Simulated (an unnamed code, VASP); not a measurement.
# Two plane-wave programs on MgB2

```xyz
3
Lattice="3.0729 0.0000 0.0000 -1.5364 2.6612 0.0000 0.0000 0.0000 3.5320" Properties=species:S:1:pos:R:3 pbc="T T T"
Mg    0.0000    0.0000    0.0000
B     0.0000    1.7741    1.7660
B     1.5364    0.8871    1.7660
```

Alike in both runs: task single point; functional PBE; k mesh 15 × 15 × 12; occupations gaussian, width 0.1 eV; no spin polarisation.

|  | VASP | unnamed code |
| --- | --- | --- |
| version | VASP 6.6.1 | unnamed code |
| potentials or method | VASP PAW PBE potentials, release 64 (Mg, B) | scalar-relativistic, plane waves, PAW |
| plane-wave cutoff (eV) | 600 | 420 |
| valence electrons in the cell | 8 | 16 |

VASP gave:

```
gap on the k mesh at the Fermi level (eV)                     : none
pressure (GPa)                                                : -0.3
traceless stress, the component that is largest in VASP (GPa) : -0.12
```

Question: Estimate the unnamed code's values.

Answer: gap on the k mesh at the Fermi level (eV): none; pressure (GPa): 0.0; traceless stress, the component that is largest in VASP (GPa): 0.01.

A gap of «none» marks a metal or a gap that the smearing closes. With one functional, cell and mesh, what is left measures potentials, basis and numerics. VASP's potentials hold 8 valence electrons a cell and the unnamed code's 16, so a difference there can come from the potentials and not from the codes.

Run times:

- unnamed code: 7.8 s of wall time on 1 thread of an Intel Xeon at 2.7 GHz, started by `dft run input.yaml --threads 1 --pin off --max-ram 3072MiB --backend cpu --events-out ev --progress --plain --runs-dir out`.

Each time is that of a single run on a host shared with other jobs, which can slow it. A run may also have computed things that aren't shown. The unnamed code was a development build. These times show the scale of the cost.
